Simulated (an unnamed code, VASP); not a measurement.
## Ta4Br in VASP and in the unnamed code

File INCAR:

```
PREC     = Accurate       # precision mode
ENCUT    = 600            # plane-wave cutoff, eV
EDIFF    = 1E-6           # SCF threshold, eV
ISMEAR   = 0              # smearing method
SIGMA    = 0.1            # smearing width, eV
LREAL    = F              # projectors in reciprocal space
LASPH    = T              # aspherical terms in the spheres
NELM     = 60             # most SCF steps
ALGO     = Normal         # electronic algorithm
ISIF     = 3              # what is computed and relaxed
LWAVE    = F              # write WAVECAR
LCHARG   = F              # write CHGCAR
GGA      = PE             # functional
IBRION   = 2              # ionic algorithm
NSW      = 90             # ionic steps
EDIFFG   = -0.04          # ionic threshold
```

The input KPOINTS:

```
Automatic mesh
0
Gamma
  4 4 4
```

File POSCAR:

```
Ta4Br
1.0
   -2.8948226600      2.8948226600      2.8948226600
    2.8948226600     -2.8948226600      2.8948226600
    2.8948226600      2.8948226600     -2.8948226600
Ta Br
4 1
Direct
    0.0000000000      0.0000000000      0.5000000000
    0.5000000000      0.0000000000      0.0000000000
    0.5000000000      0.5000000000      0.5000000000
    0.0000000000      0.5000000000      0.0000000000
    0.0000000000      0.0000000000      0.0000000000
```

Input for the unnamed code:

```yaml
crystal:
  lattice:
    - [-2.89482266, 2.89482266, 2.89482266]
    - [2.89482266, -2.89482266, 2.89482266]
    - [2.89482266, 2.89482266, -2.89482266]
  atoms:
    - { symbol: Ta, position: [0.0, 0.0, 0.5] }
    - { symbol: Ta, position: [0.5, 0.0, 0.0] }
    - { symbol: Ta, position: [0.5, 0.5, 0.5] }
    - { symbol: Ta, position: [0.0, 0.5, 0.0] }
    - { symbol: Br, position: [0.0, 0.0, 0.0] }
basis:
  ecutwfc: 420
kpoints:
  mp_grid: { grid: [4, 4, 4] }
hamiltonian:
  xc: pbe
scf:
  occupations: { method: gaussian, width: 0.1 }
  lower_state_search: "off"
output:
  forces: true
  stress: true
  eigenvalues: true
relax:
  adjacent_minimum: "off"
  f_tol: 0.04
  max_steps: 70
  cell: { stress_tol: 0.4 }
```

Change from the starting cell: species swapped into the NiHg4 type (Im-3m, No. 229).

Alike in both runs: task relaxation of cell and atoms; functional PBE; k mesh 4 × 4 × 4; occupations gaussian, width 0.1 eV; no spin polarisation.

|  | VASP | unnamed code |
| --- | --- | --- |
| version | VASP 6.6.1 | unnamed code |
| potentials or method | VASP PAW PBE potentials, release 64 (Ta_pv, Br) | scalar-relativistic, plane waves, PAW |
| plane-wave cutoff (eV) | 600 | 420 |
| valence electrons in the cell | 51 | 59 |

VASP gave:

```
gap on the k mesh at the Fermi level, each at its own relaxed structure (eV)  : none
relaxed volume (Å³/atom)                                                      : 20.79
relaxed length of the cell vector where the two differ most in proportion (Å) : 5.130
```

Estimate the unnamed code's values.

gap on the k mesh at the Fermi level, each at its own relaxed structure (eV): none; relaxed volume (Å³/atom): 20.80; relaxed length of the cell vector where the two differ most in proportion (Å): 5.132.

A gap of «none» marks a metal or a gap that the smearing closes. VASP's potentials hold 51 valence electrons a cell and the unnamed code's 59, so a difference there can come from the potentials and not from the codes.

The k mesh is coarse, so the values compare programs but aren't converged. Neither program's run includes spin-orbit coupling.

Run times:

- unnamed code: 6.4 s of wall time on 1 thread of an Arm Neoverse V2, started by `dft run input.yaml --threads 1 --pin off --max-ram 2560MiB --backend cpu --events-out ev --progress --plain --runs-dir out`.

Each run was timed once on a host shared with other jobs, which can slow it. The unnamed code's time covers its whole relaxation, of 4 steps. The unnamed code was a development build.
